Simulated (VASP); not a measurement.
# Na3YbGeSe (Cmmm) in VASP: single point with PBE

Aim: the single point of Na3YbGeSe with PBE.

Everything below comes from runs of VASP 6.6.1. Logs are shortened: lines on timing, memory, paths and dates and some standing lists are left out, and cuts for length are marked.

## 1. The cell of the first run

It takes space group Cmmm (No. 65, orthorhombic). The conventional cell has a = 5.871 Å, b = 5.892 Å, c = 12.443 Å, α = 90.00°, β = 90.00°, γ = 90.00°. Na (site symmetry mm2) has 1 Ge at 2.94 Å and 1 Na at 3.28 Å within 3.9 Å. Within 3.9 Å of Na (site symmetry mmm) lie 4 Yb at 2.94 to 2.95 Å and 2 Na at 3.28 Å. Within 3.9 Å of Yb (site symmetry mmm) lie 4 Na at 2.94 to 2.95 Å. Within 3.9 Å of Ge (site symmetry mmm) lie 4 Se at 2.94 to 2.95 Å and 2 Na at 2.94 Å. Se (site symmetry mmm) has 4 Ge at 2.94 to 2.95 Å within 3.9 Å.

The cell was generated, and may not be a known phase.

## 2. Single point, PBE, collinear spin, ferromagnetic start

INCAR reads:

```
ALGO     = All            # electronic algorithm
EDIFF    = 1E-6           # SCF threshold, eV
ENCUT    = 690            # plane-wave cutoff, eV
GGA      = PE             # functional
GGA_COMPAT= False        
ISEARCH  = 1            
ISIF     = 2              # what is computed and relaxed
ISMEAR   = 0              # smearing method
ISPIN    = 2              # spin polarisation
KPAR     = 2            
LASPH    = True           # aspherical terms in the spheres
LCHARG   = False          # write CHGCAR
LMAXMIX  = 6              # l up to which the mixer works
LORBIT   = 11             # projections on sites
LREAL    = False          # projectors in reciprocal space
LWAVE    = False          # write WAVECAR
MAGMOM   = 0 0 0 1 0 0    # initial moments
NBANDS   = 46             # bands
NELM     = 300            # most SCF steps
PREC     = Accurate       # precision mode
SIGMA    = 0.15           # smearing width, eV
```

KPOINTS reads:

```
k-points
0
Gamma
  3 3 1
```

POSCAR reads:

```
Na3YbGeSe
1.0
    2.9352866095     -2.9461286737      0.0000000000
    2.9352866095      2.9461286737      0.0000000000
    0.0000000000      0.0000000000     12.4428361296
Na Yb Ge Se
3 1 1 1
Direct
    0.5000000000      0.5000000000      0.2634597719
    0.5000000000      0.5000000000      0.7365402281
    0.5000000000      0.5000000000      0.0000000000
    0.0000000000      0.0000000000      0.0000000000
    0.5000000000      0.5000000000      0.5000000000
    0.0000000000      0.0000000000      0.5000000000
```

Potentials or basis: VASP PAW PBE potentials, release 64 (Na_pv, Yb, Ge_d, Se).

Started as:

```console
> cat potpaw_PBE.64/Na_pv/POTCAR potpaw_PBE.64/Yb/POTCAR potpaw_PBE.64/Ge_d/POTCAR potpaw_PBE.64/Se/POTCAR > POTCAR
> mpirun -np 4 vasp_std > vasp.out
```

OUTCAR:

```text
EDIFF = 1E-6
   ENCUT = 690
   GGA = PE
   ISIF = 2
   ISMEAR = 0
   ISPIN = 2
   LASPH = True
   LORBIT = 11
   LREAL = False
   NELM = 300
   PREC = Accurate

 ion  position               nearest neighbor table
   1  0.500  0.500  0.263-
   2  0.500  0.500  0.737-
   3  0.500  0.500  0.000-   4 2.94   4 2.94   4 2.95   4 2.95
   4  0.000  0.000  0.000-   3 2.94   3 2.94   3 2.95   3 2.95
   5  0.500  0.500  0.500-
   6  0.000  0.000  0.500-

  LATTYP: Found a base centered orthorhombic cell.
 ALAT       =     5.8705732190
 B/A-ratio  =     1.0036936987
 C/A-ratio  =     2.1195266059

  Lattice vectors:

 A1 = (   2.9352866095,  -2.9461286737,   0.0000000000)
 A2 = (   2.9352866095,   2.9461286737,   0.0000000000)
 A3 = (   0.0000000000,   0.0000000000,  12.4428361296)

Analysis of symmetry for initial positions (statically):
=====================================================================
 Subroutine PRICEL returns:
 Original cell was already a primitive cell.

 Routine SETGRP: Setting up the symmetry group for a
 base centered orthorhombic supercell.

 Subroutine GETGRP returns: Found  8 space group operations
 (whereof  8 operations were pure point group operations)
 out of a pool of  8 trial point group operations.

The static configuration has the point symmetry D_2h.

Analysis of symmetry for dynamics (positions and initial velocities):
=====================================================================
 Subroutine PRICEL returns:
 Original cell was already a primitive cell.

 Routine SETGRP: Setting up the symmetry group for a
 base centered orthorhombic supercell.

 Subroutine GETGRP returns: Found  8 space group operations
 (whereof  8 operations were pure point group operations)
 out of a pool of  8 trial point group operations.

The dynamic configuration has the point symmetry D_2h.

Analysis of structural, dynamic, and magnetic symmetry:
=====================================================================
 Subroutine PRICEL returns:
 Original cell was already a primitive cell.

 Routine SETGRP: Setting up the symmetry group for a
 base centered orthorhombic supercell.

 Subroutine GETGRP returns: Found  8 space group operations
 (whereof  8 operations were pure point group operations)
 out of a pool of  8 trial point group operations.

[... 120 lines left out ...]
  energy-cutoff  :      690.00
  volume of cell :      215.20
 maximum number of plane-waves:      8888
   NGX = 17   NGY = 17   NGZ = 53

 number of electron      65.0000001 magnetization       0.0051821

 number of electron      65.0000001 magnetization      -0.0655322

 Free energy of the ion-electron system (eV)
  ---------------------------------------------------
  ext. energy  EPLUGINS =         0.00000000
  ---------------------------------------------------
  free energy    TOTEN  =       -13.64128116 eV

  energy without entropy =      -13.57883184  energy(sigma->0) =      -13.61005650

 E-fermi :   0.8897     XC(G=0):  -7.3747

 val. band max:        0.8914127685   @ k =   0.3333  -0.0000   0.0000
 cond. band min:       1.1213365771   @ k =   0.0000   0.0000   0.0000
 fundamental gap:      0.2299238086
 Fermi energy:         0.8896537427

 spin component 1

 k-point     1 :       0.0000    0.0000    0.0000
  band No.  band energies     occupation
      1     -51.1526      1.00000
      2     -24.2647      1.00000
      3     -24.2551      1.00000
      4     -24.0838      1.00000
      5     -23.9634      1.00000
      6     -23.9634      1.00000
[... 177 lines left out ...]
     43       5.0277      0.00000
     44       5.5434      0.00000
 Fermi energy:         0.8896537427

 spin component 2

 k-point     1 :       0.0000    0.0000    0.0000
  band No.  band energies     occupation
      1     -51.1300      1.00000
      2     -24.2493      1.00000
      3     -24.2398      1.00000
      4     -24.0702      1.00000
      5     -23.9631      1.00000
      6     -23.9630      1.00000
[... 177 lines left out ...]
     43       5.1505      0.00000
     44       5.5877      0.00000
 [bands above 44 left out]

------------------------ aborting loop because EDIFF is reached ----------------------------------------

  FORCE on cell =-STRESS in cart. coord.  units (eV):
  Direction    XX          YY          ZZ          XY          YZ          ZX
  --------------------------------------------------------------------------------------
  -------------------------------------------------------------------------------------
  Total        0.4759576      0.2390713     -0.1693842     -0.0000000      0.0000000      0.0000000
  in kB        3.5434578      1.7798624     -1.2610485     -0.0000000      0.0000000      0.0000000
  external PRESSURE =       1.3540906 kB  Pullay stress =       0.0000000 kB

 VOLUME and BASIS-vectors are now :
 -----------------------------------------------------------------------------
  energy-cutoff  :      690.00
  volume of cell :      215.20
      direct lattice vectors                 reciprocal lattice vectors
     2.935286609 -2.946128674  0.000000000     0.170341117 -0.169714244  0.000000000
     2.935286609  2.946128674  0.000000000     0.170341117  0.169714244  0.000000000
     0.000000000  0.000000000 12.442836130     0.000000000  0.000000000  0.080367530

 POSITION                                       TOTAL-FORCE (eV/Angst)
 -----------------------------------------------------------------------------------
      2.93529      0.00000      3.27819         0.000000      0.000000      0.033289
      2.93529      0.00000      9.16465        -0.000000      0.000000     -0.033289
      2.93529      0.00000      0.00000        -0.000000     -0.000000      0.000000
      0.00000      0.00000      0.00000        -0.000000      0.000000      0.000000
      2.93529      0.00000      6.22142        -0.000000      0.000000      0.000000
      0.00000      0.00000      6.22142        -0.000000      0.000000      0.000000
 -----------------------------------------------------------------------------------
    total drift:                                0.000000      0.000000      0.000000

  FREE ENERGIE OF THE ION-ELECTRON SYSTEM (eV)
  ---------------------------------------------------
  free  energy   TOTEN  =       -13.6412811624 eV

  energy  without entropy=      -13.5788380078  energy(sigma->0) =      -13.61005959

 total charge

# of ion       s       p       d       f       tot
--------------------------------------------------
    1        0.086   5.958   0.000   0.000   6.044
    2        0.086   5.958   0.000   0.000   6.044
    3        0.156   6.002   0.000   0.000   6.158
    4        2.215   6.006   0.217  13.718  22.156
    5        1.296   0.776   9.988   0.000  12.060
    6        1.485   2.216   0.015   0.000   3.717
--------------------------------------------------
tot          5.325  26.916  10.220  13.718  56.178

 magnetization (x)

# of ion       s       p       d       f       tot
--------------------------------------------------
    1       -0.000  -0.003   0.000   0.000  -0.003
    2       -0.000  -0.003   0.000   0.000  -0.003
    3        0.006   0.009   0.000   0.000   0.015
    4        0.003   0.019   0.054  -0.010   0.065
    5        0.003  -0.169  -0.001   0.000  -0.167
    6       -0.000  -0.031  -0.002   0.000  -0.033
--------------------------------------------------
tot          0.011  -0.179   0.051  -0.010  -0.127
```

Wall time 5.9 min (4 MPI ranks of Intel Xeon Platinum 8259CL at 2.50GHz (Skylake/Cascade Lake), shared host); peak memory 0.42 GiB.

What came out:

| Item | Value |
| --- | --- |
| Free energy | -13.6413 eV |
| Pressure | 0.1 GPa |
| Largest force | 0.033 eV/Å |
| Net moment | -0.07 μB per cell |
| Site moments | Na -0.00, +0.01 (each value once); Yb +0.07; Ge -0.17; Se -0.03 μB |
| Valence electrons inside the program's atomic spheres | Na 6.04, 6.16 (each value once); Yb 22.16; Ge 12.06; Se 3.72 |

Forces on the atoms (eV/Å):
```
Na   0.000  0.000  0.033
Na   0.000  0.000 -0.033
Na   0.000  0.000  0.000
Yb   0.000  0.000  0.000
Ge   0.000  0.000  0.000
Se   0.000  0.000  0.000
```

Caveat: the k points lie up to 0.50 Å⁻¹ apart; spin-orbit coupling is left out, which moves the levels of the heavy elements. With open d or f shells a metallic result of PBE can be an artefact of self-interaction; +U or a hybrid may open a gap.
